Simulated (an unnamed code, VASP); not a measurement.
## Ge in VASP and in the unnamed code

```
CELL_PARAMETERS angstrom
-3.72743 3.72743 1.43238
3.72743 -3.72743 1.43238
3.72743 3.72743 -1.43238
ATOMIC_POSITIONS crystal
Ge 0.37500 0.62500 0.75000
Ge 0.87500 0.62500 0.25000
Ge 0.37500 0.12500 0.75000
Ge 0.37500 0.62500 0.25000
```

Alike in both runs: functional PBE; k mesh 8 × 8 × 8; occupations gaussian, width 0.1 eV; no spin polarisation.

The unnamed code relaxed the structure, and its values are those at the end. VASP's run is a single point on that final structure, the one shown.

```csv
,VASP,unnamed code
version,VASP 6.6.1,unnamed code
potentials or method,"VASP PAW PBE potentials, release 64 (Ge_d)","scalar-relativistic, plane waves, PAW"
plane-wave cutoff (eV),520,420
valence electrons in the cell,56,56
```

|  | VASP | unnamed code | unnamed code less VASP |
| --- | --- | --- | --- |
| gap on the k mesh at the Fermi level (eV) | none | none | - |
| pressure (GPa) | 0.1 | 0.1 | +0.04 |

A gap of «none» marks a metal or a gap that the smearing closes.

Run times:

- unnamed code: 61 s of wall time on 1 thread of an Arm Neoverse V1, started by `dft run input.yaml --threads 1 --pin off --max-ram 2560MiB --backend cpu --events-out ev --progress --plain --runs-dir out`.

Each run was timed once on a shared host, so it is rough. The unnamed code's time covers its whole relaxation, of 8 steps. The unnamed code was a development build. These times show the scale of the cost.
